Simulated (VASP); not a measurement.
# Ta3F2 (Cm) in VASP: single point with PBE

Aim: the single point of Ta3F2 with PBE.

All numbers are computed with VASP 6.6.1; they aren't measurements. Logs are shortened: lines on timing, memory, paths and dates and some standing lists are left out, and cuts for length are marked.

## (1) The cell of the first run

It takes space group Cm (No. 8, monoclinic). Conventional cell: a = 4.904 Å, b = 3.003 Å, c = 11.927 Å, α = 90.00°, β = 94.47°, γ = 90.00°. Within 3.6 Å of Ta (site symmetry m) lie 10 Ta at 2.77 to 3.41 Å. Within 3.1 Å of Ta (site symmetry m) lie 3 F at 2.26 to 2.33 Å and 8 Ta at 2.77 to 3.00 Å. Within 3.1 Å of Ta (site symmetry m) lie 4 F at 2.22 to 2.34 Å and 6 Ta at 2.87 to 3.00 Å. F (site symmetry m) has 4 Ta at 2.26 to 2.34 Å and 6 F at 2.87 to 3.00 Å within 3.1 Å. F (site symmetry m) has 3 Ta at 2.22 to 2.24 Å and 6 F at 2.87 to 3.00 Å within 3.1 Å.

The cell was generated, and may not be a known phase.

## (2) Single point, PBE

File INCAR:

```
SYSTEM = Ta3F2
PREC = Accurate
ENCUT = 520
EDIFF = 1E-6
ISMEAR = 0
SIGMA = 0.1
LREAL = .False.
LASPH = .True.
NELM = 100
ALGO = Normal
ISIF = 2
LWAVE = .False.
LCHARG = .False.
GGA = PE
NBANDS = 32
```

File KPOINTS:

```
Automatic mesh
0
Gamma
  12 12 4
  0 0 0
```

File POSCAR:

```
Ta3F2
1.0
    2.4517400623     -1.5013817069      0.0137855224
    2.4517400623      1.5013817069      0.0137855224
   -0.9964510891      0.0000000000     11.8854511992
Ta F
3 2
Direct
    0.1232045259      0.1232045259      0.0144881953
    0.5958492170      0.5958492170      0.8188571844
    0.8661490637      0.8661490637      0.4895379095
    0.9019715939      0.9019715939      0.6861986372
    0.1818256097      0.1818256097      0.3659191136
```

Potentials or basis: VASP PAW PBE potentials, release 64 (Ta_pv, F).

Launch:

```
$ cat potpaw_PBE.64/Ta_pv/POTCAR potpaw_PBE.64/F/POTCAR > POTCAR
$ mpirun -np 1 vasp_std > vasp.out
```

OUTCAR:

```text
SYSTEM = Ta3F2
   PREC = Accurate
   ENCUT = 520
   EDIFF = 1E-6
   ISMEAR = 0
   LREAL = .False.
   LASPH = .True.
   NELM = 100
   ISIF = 2
   GGA = PE

 ion  position               nearest neighbor table
   1  0.123  0.123  0.014-   2 2.77   2 2.77   2 3.35   2 3.41
   2  0.596  0.596  0.819-   4 2.26   4 2.33   4 2.33   1 2.77   1 2.77   1 3.35   1 3.41
   3  0.866  0.866  0.490-   5 2.22   5 2.24   5 2.24   4 2.34
   4  0.902  0.902  0.686-   2 2.26   2 2.33   2 2.33   3 2.34
   5  0.182  0.182  0.366-   3 2.22   3 2.24   3 2.24

  LATTYP: Found a base centered monoclinic cell.
 ALAT       =     4.9035576365
 B/A-ratio  =     0.6123642540
 C/A-ratio  =     2.4323458838
 COS(beta)  =    -0.0779404641

  Lattice vectors:

 A1 = (   2.4517400623,  -1.5013817069,   0.0137855224)
 A2 = (   2.4517400623,   1.5013817069,   0.0137855224)
 A3 = (  -0.9964510891,   0.0000000000,  11.8854511992)

Analysis of symmetry for initial positions (statically):
=====================================================================
 Subroutine PRICEL returns:
 Original cell was already a primitive cell.

 Routine SETGRP: Setting up the symmetry group for a
 base centered monoclinic supercell.

 Subroutine GETGRP returns: Found  2 space group operations
 (whereof  2 operations were pure point group operations)
 out of a pool of  4 trial point group operations.

The static configuration has the point symmetry C_1h.

Analysis of symmetry for dynamics (positions and initial velocities):
=====================================================================
 Subroutine PRICEL returns:
 Original cell was already a primitive cell.

 Routine SETGRP: Setting up the symmetry group for a
 base centered monoclinic supercell.

 Subroutine GETGRP returns: Found  2 space group operations
 (whereof  2 operations were pure point group operations)
 out of a pool of  4 trial point group operations.

The dynamic configuration has the point symmetry C_1h.

 Subroutine INISYM returns: Found  2 space group operations
 (whereof  2 operations are pure point group operations),
 and found     1 'primitive' translations

----------------------------------------------------------------------------------------

                                     Primitive cell

  volume of cell :      87.5419

  direct lattice vectors                    reciprocal lattice vectors
     2.451740062 -1.501381707  0.013785522     0.203840700 -0.333026570  0.017089573
[... 94 lines left out ...]
   EDIFFG = 0.1E-04   stopping-criterion for IOM
   NSW    =      0    number of steps for IOM
   IBRION =     -1    ionic relax: 0-MD 1-quasi-New 2-CG
   NFREE  =      0    steps in history (QN), initial steepest desc. (CG)
   ISIF   =      2    stress and relaxation
   ISYM   =      2    0-nonsym 1-usesym 2-fastsym
   POTIM  = 0.5000    time-step for ionic-motion
   TEBEG  =    0.0;   TEEND  =   0.0 temperature during run
   PSTRESS=    0.0 pullay stress
   NELECT =      47.0000    total number of electrons
   NUPDOWN=      -1.0000    fix difference up-down
   EMIN   =  10.00;   EMAX   =-10.00  energy-range for DOS
   EFERMI =   0.00;   METHOD = LEGACY
   ISMEAR =     0;   SIGMA  =   0.10  broadening in eV -4-tet -1-fermi 0-gaus
   EFERMI_NEDOS =   21; number of points for ismear=-14 and -15
   IALGO  =     38    algorithm
   IMIX   =      4    mixing-type and parameters
     AMIX     =   0.40;   BMIX     =  1.00
     AMIX_MAG =   1.60;   BMIX_MAG =  1.00
  volume/ion in A,a.u.               =      17.51       118.15
  Fermi-wavevector in a.u.,A,eV,Ry     =   1.330563  2.514400 24.087731  1.770398
  Thomas-Fermi vector in A             =   2.459641
   LORBIT       =      0    0 simple, 1 ext, 2 COOP (PROOUT), +10 PAW based schemes
   GGA     = PE    functional components
   LHFCALC =     F    Hartree Fock is set to
   AEXX    =    0.0000 exact exchange contribution
   IVDW    =     0    specifies the selected vdW correction
   LEPSILON=     F    determine dielectric tensor
   LRPA    =     F    only Hartree local field effects (RPA)
 non-spin polarized calculation
 Gauss-broadening in eV      SIGMA  =   0.10
  energy-cutoff  :      520.00
  volume of cell :       87.54
 maximum number of plane-waves:      2398
 NGX is ok and might be reduce to    24

 number of electron      47.0000002 magnetization

 Free energy of the ion-electron system (eV)
  ---------------------------------------------------
  ext. energy  EPLUGINS =         0.00000000
  ---------------------------------------------------
  free energy    TOTEN  =       -43.17263137 eV

  energy without entropy =      -43.16350406  energy(sigma->0) =      -43.16806772

 E-fermi :   4.0024     XC(G=0): -10.6304

 val. band max:        3.9895716661   @ k =  -0.1667   0.0833   0.5000
 cond. band min:       4.0463164888   @ k =   0.0833  -0.0000   0.0000
 fundamental gap:      0.0567448228
 Fermi energy:         4.0023975124

 k-point     1 :       0.0000    0.0000    0.0000
  band No.  band energies     occupation
      1     -31.6316      2.00000
      2     -31.2888      2.00000
      3     -30.5122      2.00000
      4     -30.4871      2.00000
      5     -30.3826      2.00000
      6     -30.3263      2.00000
[... 829 lines left out ...]
     31       7.9566      0.00000
     32       8.4483      0.00000

 [... further k-points ...]

------------------------ aborting loop because EDIFF is reached ----------------------------------------

  FORCE on cell =-STRESS in cart. coord.  units (eV):
  Direction    XX          YY          ZZ          XY          YZ          ZX
  --------------------------------------------------------------------------------------
  -------------------------------------------------------------------------------------
  Total        0.0691899      0.0274194      0.0327865      0.0000000      0.0000000     -0.0234459
  in kB        1.2663017      0.5018256      0.6000525      0.0000000      0.0000000     -0.4291029
  external PRESSURE =       0.7893933 kB  Pullay stress =       0.0000000 kB

 VOLUME and BASIS-vectors are now :
 -----------------------------------------------------------------------------
  energy-cutoff  :      520.00
  volume of cell :       87.54
      direct lattice vectors                 reciprocal lattice vectors
     2.451740062 -1.501381707  0.013785522     0.203840700 -0.333026570  0.017089573
     2.451740062  1.501381707  0.013785522     0.203840700  0.333026570  0.017089573
    -0.996451089  0.000000000 11.885451199    -0.000472856  0.000000000  0.084096835

 POSITION                                       TOTAL-FORCE (eV/Angst)
 -----------------------------------------------------------------------------------
      0.58969      0.00000      0.17560        -0.002614      0.000000     -0.005942
      2.10578      0.00000      9.74892        -0.003636      0.000000      0.048058
      3.75934      0.00000      5.84226        -0.004905      0.000000      0.053521
      3.73904      0.00000      8.18065         0.005483      0.000000     -0.048379
      0.52696      0.00000      4.35413         0.005672      0.000000     -0.047259
 -----------------------------------------------------------------------------------
    total drift:                               -0.000364     -0.000000     -0.000649

  FREE ENERGIE OF THE ION-ELECTRON SYSTEM (eV)
  ---------------------------------------------------
  free  energy   TOTEN  =       -43.1726313674 eV

  energy  without entropy=      -43.1635040627  energy(sigma->0) =      -43.16806772
```

OSZICAR:

```text
N       E                     dE             d eps       ncg     rms          rms(c)
DAV:   1     0.450342736548E+03    0.45034E+03   -0.25371E+04 10496   0.147E+03
DAV:   2    -0.196241612199E+02   -0.46997E+03   -0.45188E+03 11968   0.432E+02
DAV:   3    -0.459431679678E+02   -0.26319E+02   -0.25750E+02 12928   0.986E+01
DAV:   4    -0.464436586512E+02   -0.50049E+00   -0.49734E+00 12352   0.141E+01
DAV:   5    -0.464574439818E+02   -0.13785E-01   -0.13770E-01 13488   0.182E+00    0.233E+01
DAV:   6    -0.449791382932E+02    0.14783E+01   -0.19423E+01 13288   0.242E+01    0.117E+01
DAV:   7    -0.451477351258E+02   -0.16860E+00   -0.13321E+01 13776   0.143E+01    0.987E+00
DAV:   8    -0.433100791308E+02    0.18377E+01   -0.89273E+00 13616   0.100E+01    0.302E+00
DAV:   9    -0.432621185590E+02    0.47961E-01   -0.77891E-01 13160   0.495E+00    0.171E+00
DAV:  10    -0.431884038052E+02    0.73715E-01   -0.25109E-01 13504   0.295E+00    0.795E-01
DAV:  11    -0.431737070599E+02    0.14697E-01   -0.56470E-02 12536   0.107E+00    0.383E-01
DAV:  12    -0.431727676556E+02    0.93940E-03   -0.58201E-03 13000   0.442E-01    0.174E-01
DAV:  13    -0.431726060515E+02    0.16160E-03   -0.16314E-03 12720   0.246E-01    0.616E-02
DAV:  14    -0.431726343678E+02   -0.28316E-04   -0.25801E-04 12696   0.980E-02    0.232E-02
DAV:  15    -0.431726312792E+02    0.30887E-05   -0.26177E-05 12376   0.317E-02    0.771E-03
DAV:  16    -0.431726313674E+02   -0.88193E-07   -0.52669E-06 10544   0.115E-02
   1 F= -.43172631E+02 E0= -.43168068E+02  d E =-.912730E-02
```

Wall time 6.9 min (1 thread of Intel Xeon Platinum 8488C (Sapphire Rapids), shared host); peak memory 0.48 GiB.

What came out:

- Free energy: -43.1726 eV
- Pressure: 0.1 GPa
- Largest force: 0.054 eV/Å
- Band gap on the k mesh: zero (an odd number of electrons rules out a gap without spin polarisation)

Forces on the atoms (eV/Å):
```
Ta  -0.003  0.000 -0.006
Ta  -0.004  0.000  0.048
Ta  -0.005  0.000  0.054
F    0.005  0.000 -0.048
F    0.006  0.000 -0.047
```

Caveat: spin-orbit coupling is left out, which moves the levels of the heavy elements.

The gap in the log of VASP goes by the Fermi energy; the results here count the filled bands.